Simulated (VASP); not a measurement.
# TePb (F-43m) in VASP: G0W0 quasiparticle levels with r2SCAN

Aim: the G0W0 quasiparticle levels of TePb with r2SCAN.

Everything below comes from runs of VASP 6.6.1. Logs are shortened: lines on timing, memory, paths and dates and some standing lists are left out, and cuts for length are marked.

## 1. The cell of the first run

Symmetry: F-43m, No. 216, cubic system. Conventional cell: a = 7.283 Å, b = 7.283 Å, c = 7.283 Å, α = 90.00°, β = 90.00°, γ = 90.00°. Pb (site symmetry -43m) has 4 Te at 3.15 Å within 4.1 Å. Within 4.1 Å of Te (site symmetry -43m) lie 4 Pb at 3.15 Å.

## 2. G0W0 quasiparticle levels, r2SCAN

File POSCAR:

```
TePb
1.0
    0.0000000000      3.6414940692      3.6414940692
    3.6414940692      0.0000000000      3.6414940692
    3.6414940692      3.6414940692      0.0000000000
Pb Te
1 1
Direct
    0.0000000000      0.0000000000      0.0000000000
    0.2500000000      0.2500000000      0.2500000000
```

File INCAR.step1:

```
PREC     = Accurate       # precision mode
ENCUT    = 500            # plane-wave cutoff, eV
EDIFF    = 1E-8           # SCF threshold, eV
ISMEAR   = 0              # smearing method
SIGMA    = 0.01           # smearing width, eV
LREAL    = F              # projectors in reciprocal space
LASPH    = T              # aspherical terms in the spheres
NELM     = 60             # most SCF steps
ALGO     = Normal         # electronic algorithm
LWAVE    = T              # write WAVECAR
LCHARG   = F              # write CHGCAR
METAGGA  = R2SCAN         # meta-GGA
LMIXTAU  = T
```

File INCAR.step2:

```
PREC     = Accurate       # precision mode
ENCUT    = 500            # plane-wave cutoff, eV
EDIFF    = 1E-8           # SCF threshold, eV
ISMEAR   = 0              # smearing method
SIGMA    = 0.01           # smearing width, eV
LREAL    = F              # projectors in reciprocal space
LASPH    = T              # aspherical terms in the spheres
NELM     = 1              # most SCF steps
ALGO     = Exact          # electronic algorithm
LWAVE    = T              # write WAVECAR
LCHARG   = F              # write CHGCAR
METAGGA  = R2SCAN         # meta-GGA
LMIXTAU  = T            
NBANDS   = 139            # bands
LOPTICS  = T              # frequency-dependent dielectric function
ISTART   = 1
```

File INCAR.step3:

```
PREC     = Accurate       # precision mode
ENCUT    = 500            # plane-wave cutoff, eV
EDIFF    = 1E-8           # SCF threshold, eV
ISMEAR   = 0              # smearing method
SIGMA    = 0.01           # smearing width, eV
LREAL    = F              # projectors in reciprocal space
LASPH    = T              # aspherical terms in the spheres
ALGO     = EVGW0          # electronic algorithm
LWAVE    = F              # write WAVECAR
LCHARG   = F              # write CHGCAR
METAGGA  = R2SCAN         # meta-GGA
LMIXTAU  = T            
NELMGW   = 1            
NBANDS   = 139            # bands
ENCUTGW  = 200.0          # cutoff of the response function
NOMEGA   = 96             # frequency points
PRECFOCK = Fast         
ISTART   = 1            
NBANDSGW = 19           
OMEGAMAX = 20
```

File KPOINTS:

```
Automatic mesh
0
Gamma
  2 2 2
```

Potentials or basis: VASP PAW PBE potentials, release 64 (Pb_d_GW, Te_GW).

Command:

```bash
cat potpaw_PBE.64/Pb_d_GW/POTCAR potpaw_PBE.64/Te_GW/POTCAR > POTCAR
cp INCAR.step1 INCAR
mpirun -np 1 vasp_std > vasp.out
cp INCAR.step2 INCAR
mpirun -np 1 vasp_std > vasp.out
cp INCAR.step3 INCAR
mpirun -np 1 vasp_std > vasp.out
```

OUTCAR:

```text
PREC = Accurate
   ENCUT = 500
   EDIFF = 1E-8
   ISMEAR = 0
   LREAL = F
   LASPH = T
   METAGGA = R2SCAN
   NELMGW = 1
   ENCUTGW = 200.0
   PRECFOCK = Fast
   ISTART = 1

 ion  position               nearest neighbor table
   1  0.000  0.000  0.000-   2 3.15   2 3.15   2 3.15   2 3.15
   2  0.250  0.250  0.250-   1 3.15   1 3.15   1 3.15   1 3.15

  LATTYP: Found a face centered cubic cell.
 ALAT       =     7.2829881384

  Lattice vectors:

 A1 = (   0.0000000000,   3.6414940692,   3.6414940692)
 A2 = (   3.6414940692,   0.0000000000,   3.6414940692)
 A3 = (   3.6414940692,   3.6414940692,   0.0000000000)

Analysis of symmetry for initial positions (statically):
=====================================================================
 Subroutine PRICEL returns:
 Original cell was already a primitive cell.

 Routine SETGRP: Setting up the symmetry group for a
 face centered cubic supercell.

 Subroutine GETGRP returns: Found 24 space group operations
 (whereof 24 operations were pure point group operations)
 out of a pool of 48 trial point group operations.

The static configuration has the point symmetry T_d .

Analysis of symmetry for dynamics (positions and initial velocities):
=====================================================================
 Subroutine PRICEL returns:
 Original cell was already a primitive cell.

 Routine SETGRP: Setting up the symmetry group for a
 face centered cubic supercell.

 Subroutine GETGRP returns: Found 24 space group operations
 (whereof 24 operations were pure point group operations)
 out of a pool of 48 trial point group operations.

The dynamic configuration has the point symmetry T_d .

 Subroutine INISYM returns: Found 24 space group operations
 (whereof 24 operations are pure point group operations),
 and found     1 'primitive' translations

----------------------------------------------------------------------------------------

                                     Primitive cell

  volume of cell :      96.5759

  direct lattice vectors                    reciprocal lattice vectors
     0.000000000  3.641494069  3.641494069    -0.137306279  0.137306279  0.137306279
     3.641494069  0.000000000  3.641494069     0.137306279 -0.137306279  0.137306279
     3.641494069  3.641494069  0.000000000     0.137306279  0.137306279 -0.137306279

  length of vectors
     5.149850300  5.149850300  5.149850300     0.237821451  0.237821451  0.237821451

  position of ions in fractional coordinates (direct lattice)
     0.000000000  0.000000000  0.000000000
     0.250000000  0.250000000  0.250000000

  ion indices of the primitive-cell ions
   primitive index   ion index
                 1           1
                 2           2

----------------------------------------------------------------------------------------

 KPOINTS: Automatic mesh

Automatic generation of k-mesh.
 Grid dimensions read from file:
 generate k-points for:    2    2    2

 Generating k-lattice:

  Cartesian coordinates                     Fractional coordinates (reciprocal lattice)
    -0.068653139  0.068653139  0.068653139     0.500000000  0.000000000  0.000000000
     0.068653139 -0.068653139  0.068653139     0.000000000  0.500000000  0.000000000
     0.068653139  0.068653139 -0.068653139     0.000000000  0.000000000  0.500000000

  Length of vectors
     0.118910726  0.118910726  0.118910726

  Shift w.r.t. Gamma in fractional coordinates (k-lattice)
     0.000000000  0.000000000  0.000000000

 Subroutine IBZKPT returns following result:
 ===========================================

 Found      3 irreducible k-points:

 Following reciprocal coordinates:
            Coordinates               Weight
  0.000000  0.000000  0.000000      1.000000
  0.500000  0.000000  0.000000      4.000000
  0.500000  0.500000  0.000000      3.000000
   k-points           NKPTS =      3   k-points in BZ     NKDIM =      8   number of bands    NBANDS=    139
   number of dos      NEDOS =    301   number of ions     NIONS =      2
   total plane-waves  NPLWV =  64000
   dimension x,y,z NGX =    40 NGY =   40 NGZ =   40
   dimension x,y,z NGXF=    80 NGYF=   80 NGZF=   80
   ions per type =               1   1
   NGX,Y,Z   is equivalent  to a cutoff of  12.91, 12.91, 12.91 a.u.
   NGXF,Y,Z  is equivalent  to a cutoff of  25.83, 25.83, 25.83 a.u.
 SYSTEM =  unknown system
   PREC   = accura    normal or accurate (medium, high low for compatibility)
   ISTART =      1    job   : 0-new  1-cont  2-samecut
   ICHARG =      0    charge: 1-file 2-atom 10-const
   ISPIN  =      1    spin polarized calculation?
   LNONCOLLINEAR =      F non collinear calculations
   LSORBIT =      F    spin-orbit coupling
   LASPH  =      T    aspherical Exc in radial PAW
   ENCUT  =  500.0 eV  36.75 Ry    6.06 a.u.   9.39  9.39  9.39*2*pi/ulx,y,z
   NELM   =     60;   NELMIN=  2; NELMDL=  0     # of ELM steps
   EDIFF  = 0.1E-07   stopping-criterion for ELM
   LREAL  =      F    real-space projection
   EDIFFG = 0.1E-06   stopping-criterion for IOM
   NSW    =      0    number of steps for IOM
   IBRION =     -1    ionic relax: 0-MD 1-quasi-New 2-CG
   NFREE  =      0    steps in history (QN), initial steepest desc. (CG)
   ISIF   =      0    stress and relaxation
   ISYM   =      3    0-nonsym 1-usesym 2-fastsym
   POTIM  = 0.5000    time-step for ionic-motion
   TEBEG  =    0.0;   TEEND  =   0.0 temperature during run
   PSTRESS=    0.0 pullay stress
   NELECT =      22.0000    total number of electrons
   NUPDOWN=      -1.0000    fix difference up-down
   EMIN   =  10.00;   EMAX   =-10.00  energy-range for DOS
   EFERMI =   0.00;   METHOD = LEGACY
   ISMEAR =     0;   SIGMA  =   0.01  broadening in eV -4-tet -1-fermi 0-gaus
   EFERMI_NEDOS =   21; number of points for ismear=-14 and -15
   IALGO  =     38    algorithm
   IMIX   =      4    mixing-type and parameters
     AMIX     =   0.40;   BMIX     =  1.00
     AMIX_MAG =   1.60;   BMIX_MAG =  1.00
  volume/ion in A,a.u.               =      48.29       325.86
  Fermi-wavevector in a.u.,A,eV,Ry     =   0.999830  1.889405 13.601198  0.999660
  Thomas-Fermi vector in A             =   2.132146
   LORBIT       =      0    0 simple, 1 ext, 2 COOP (PROOUT), +10 PAW based schemes
   METAGGA = R2SCAN    functional components
   LHFCALC =     T    Hartree Fock is set to
   PRECFOCK=fast      Normal, Fast or Accurate (Low or Medium for compatibility)
   ENCUT4O =  -1.0   cutoff for four orbital integrals eV
   NKREDX  =     1    reduce k-point grid by
   NKREDY  =     1    reduce k-point grid by
   NKREDZ  =     1    reduce k-point grid by
   AEXX    =    1.0000 exact exchange contribution
   HFSCREEN=    0.0000 screening length (either q_TF or 0.3 A-1)
   HFSCREENC=   0.0000 screening length for correlation (either q_TF or 0.3 A-1)
   ENCUTFOCK=  -1.0 apply spherical cutoff to Coloumb kernel
   IVDW    =     0    specifies the selected vdW correction
   LEPSILON=     F    determine dielectric tensor
   LRPA    =     F    only Hartree local field effects (RPA)
   LRPAFORCE           =     F    calculate RPA forces
   ENCUTGW             = 200.0    cutoff for response function in eV
   ENCUTGWSOFT         = 160.0    soft cutoff for Coulomb kernel in GW response function in eV
   ENCUTLF             =  -1.0    cutoff for local field effects
   NELMGW              =     1    number of iterations in solving QP/BSE equation
   NELMHF              =     1    number of iterations in the inner HF iteration
   NKREDLFX            =     1    NKREDLFY  =   1   NKREDLFZ  =   1
 non-spin polarized calculation
 Gauss-broadening in eV      SIGMA  =   0.01
  energy-cutoff  :      500.00
  volume of cell :       96.58
 maximum number of plane-waves:      2452
 NGX is ok and might be reduce to    40
  NGX = 20; NGY = 20; NGZ = 20
   NGX = 19   NGY = 19   NGZ = 19
 maximum number of plane-waves:       636

 QP shifts <psi_nk| G(iteration)W_0 |psi_nk>: iteration 1
 for sc-GW calculations column KS-energies equals QP-energies in previous step
 and V_xc(KS)=  KS-energies - (<T + V_ion + V_H > + <T+V_H+V_ion>^1  + <V_x>^1)

 k-point   1 :       0.0000    0.0000    0.0000
  band No.  KS-energies  QP-energies   sigma(KS)   V_xc(KS)     V^pw_x(r,r')   Z            occupation Imag(sigma)

      1    -140.9218    -161.5147     -28.3270       2.3854     -36.1722       0.6705       2.0000       0.1475
      2     -16.0197     -22.5901     -20.3347     -10.6787     -25.3490       0.6804       2.0000       0.2379
      3     -16.0197     -22.5901     -20.3347     -10.6787     -25.3490       0.6804       2.0000       0.2379
      4     -16.0197     -22.5901     -20.3347     -10.6787     -25.3490       0.6804       2.0000       0.2379
      5     -15.9914     -22.5187     -20.3472     -10.6569     -25.3307       0.6736       2.0000       0.1968
      6     -15.9914     -22.5187     -20.3472     -10.6569     -25.3307       0.6736       2.0000       0.1968
[... 11 lines left out ...]
     18       9.8401       9.5172      -5.9086      -5.4701      -1.6562       0.7363       0.0000      -0.2832
     19       9.8401       9.5172      -5.9086      -5.4701      -1.6562       0.7363       0.0000      -0.2832

 k-point   2 :       0.5000    0.0000    0.0000
  band No.  KS-energies  QP-energies   sigma(KS)   V_xc(KS)     V^pw_x(r,r')   Z            occupation Imag(sigma)

      1    -140.9219    -161.4484     -28.3269       2.3849     -36.1721       0.6684       2.0000       0.1475
      2     -16.0304     -22.4691     -20.2760     -10.6848     -25.3201       0.6713       2.0000       0.2322
      3     -16.0146     -22.6333     -20.3436     -10.6787     -25.3514       0.6848       2.0000       0.2302
      4     -16.0146     -22.6333     -20.3436     -10.6787     -25.3514       0.6848       2.0000       0.2302
      5     -15.9906     -22.5911     -20.3496     -10.6579     -25.3324       0.6811       2.0000       0.1981
      6     -15.9906     -22.5911     -20.3496     -10.6579     -25.3324       0.6811       2.0000       0.1981
[... 11 lines left out ...]
     18       9.2666       9.0969      -7.2257      -6.9976      -2.9666       0.7443       0.0000      -0.2567
     19      10.8201      10.5744      -7.5357      -7.2096      -3.0532       0.7535       0.0000      -0.3567

 k-point   3 :       0.5000    0.5000    0.0000
  band No.  KS-energies  QP-energies   sigma(KS)   V_xc(KS)     V^pw_x(r,r')   Z            occupation Imag(sigma)

      1    -140.9219    -161.2109     -28.3267       2.3849     -36.1720       0.6606       2.0000       0.1476
      2     -16.0401     -22.4318     -20.2414     -10.6856     -25.3063       0.6689       2.0000       0.2403
      3     -16.0085     -22.6690     -20.3535     -10.6808     -25.3587       0.6886       2.0000       0.2236
      4     -16.0085     -22.6690     -20.3535     -10.6808     -25.3587       0.6886       2.0000       0.2236
      5     -15.9947     -22.5193     -20.3383     -10.6554     -25.3263       0.6738       2.0000       0.2047
      6     -15.9884     -22.6445     -20.3530     -10.6581     -25.3340       0.6866       2.0000       0.2019
[... 11 lines left out ...]
     18      10.6559      10.5027      -7.4058      -7.1967      -3.0881       0.7327       0.0000      -0.2371
     19      10.6559      10.5027      -7.4058      -7.1967      -3.0881       0.7327       0.0000      -0.2371
```

It took 2.8 min on 1 thread of Intel Xeon 6975P-C (Granite Rapids), shared host; peak memory 1.4 GiB.

What came out:

* Quasiparticle gap: 1.86 eV
* Least direct quasiparticle gap: 1.86 eV
* Band gap of the starting levels on the mesh: 1.39 eV
* Least direct gap of the starting levels on the mesh: 1.39 eV

Caveat: the k points lie up to 0.75 Å⁻¹ apart; bands, screening cutoff and mesh are small and nothing is extrapolated, so the quasiparticle values aren't converged; the structure was generated, so it needn't be the stable form of TePb; spin-orbit coupling is left out, which moves the levels of the heavy elements.
